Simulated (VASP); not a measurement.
Input of a VASP 6.6.1 run:

The input INCAR:

```
SYSTEM = Be4Ge3Pt
PREC = Accurate ; ENCUT = 600
EDIFF = 1E-6 ; ISMEAR = -1
SIGMA = 0.1 ; LREAL = .False.
LASPH = .True. ; NELM = 120
ALGO = Normal ; ISIF = 2
LWAVE = .False. ; LCHARG = .True.
GGA = RE ; LELF = .True.
LVHAR = .True. ; NBANDS = 40
GGA_COMPAT = .False.
```

Contents of KPOINTS:

```
Automatic mesh
0
Gamma
  8 8 8
  0 0 0
```

POSCAR

```
Be4Ge3Pt
1.0
    4.9926981168      0.0000000000      0.0000000000
    0.0000000000      4.9926981168      0.0000000000
    0.0000000000      0.0000000000      4.9926981168
Be Ge Pt
4 3 1
Direct
    0.3338192430      0.3338192430      0.3338192430
    0.3338192430      0.6661807570      0.6661807570
    0.6661807570      0.6661807570      0.3338192430
    0.6661807570      0.3338192430      0.6661807570
    0.5000000000      0.0000000000      0.0000000000
    0.0000000000      0.5000000000      0.0000000000
    0.0000000000      0.0000000000      0.5000000000
    0.0000000000      0.0000000000      0.0000000000
```

Potentials or basis: VASP PAW PBE potentials, release 64 (Be, Ge_d, Pt).

Command:

```console
$ cat potpaw_PBE.64/Be/POTCAR potpaw_PBE.64/Ge_d/POTCAR potpaw_PBE.64/Pt/POTCAR > POTCAR
$ mpirun -np 1 vasp_std > vasp.out
```

Q: Estimate the band gap on the k mesh.

A: Zero (bands 30 and 31 overlap by 2.70 eV).

Q: Estimate the largest force.

A: 0.004 eV/Å.

Q: What does it give for the pressure?

A: 1.6 GPa.

Forces on the atoms (eV/Å):
```
Be   0.003  0.003  0.003
Be   0.003 -0.003 -0.003
Be  -0.003 -0.003  0.003
Be  -0.003  0.003 -0.003
Ge   0.000  0.000  0.000
Ge   0.000  0.000  0.000
Ge   0.000  0.000  0.000
Pt   0.000  0.000  0.000
```

Caveat: the PAW data sets were made with another functional, which shifts forces and pressure a little; spin-orbit coupling is left out, which moves the levels of the heavy elements.

The revPBE single point behind this (8 atoms in its input) took 3.9 min (wall time) on one MPI rank of Intel Xeon 8481C. The host was shared, so the time is rough.
